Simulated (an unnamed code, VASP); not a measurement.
## Ge4P: VASP beside the unnamed code

```
Ge P
1.0
     2.89153    1.66943    3.86443
    -2.89153    1.66943    3.86443
     0.00000   -3.33885    3.86443
Ge P
4 1
Direct
  0.00000 0.00000 0.50000
  0.50000 0.00000 0.00000
  0.00000 0.50000 0.00000
  0.50000 0.50000 0.50000
  0.00000 0.00000 0.00000
```

Alike in both runs: functional PBE; k mesh 6 × 6 × 6; occupations gaussian, width 0.1 eV; no spin polarisation.

The unnamed code relaxed the structure, and its values are those at the end. VASP's run is a single point on that final structure, the one shown.

```csv
,VASP,unnamed code
version,VASP 6.6.1,unnamed code
potentials or method,"VASP PAW PBE potentials, release 64 (Ge_d, P)","scalar-relativistic, plane waves, PAW"
plane-wave cutoff (eV),520,420
valence electrons in the cell,61,61
```

|  | VASP | unnamed code | unnamed code less VASP |
| --- | --- | --- | --- |
| gap on the k mesh at the Fermi level (eV) | none | none | - |
| pressure (GPa) | 0.1 | 0.1 | 0.00 |

A gap of «none» marks a metal or a gap that the smearing closes. The functional is the same, so the differences come from potentials, cutoffs and numerics.

Run times:

|  | VASP | unnamed code |
| --- | --- | --- |
| wall time | not given | 166 s |
| run on | 1 core | 1 thread |
| processor | virtual AMD Turin | AMD EPYC (Zen 3) |
| launch command | `mpirun -np 1 vasp_std > vasp.out` | `dft run input.yaml --threads 1 --pin off --max-ram 2560MiB --backend cpu --events-out ev --progress --plain --runs-dir out` |

Each run was timed once on a shared host, so it is rough. The unnamed code's time covers its whole relaxation, of 16 steps. The unnamed code was a development build.
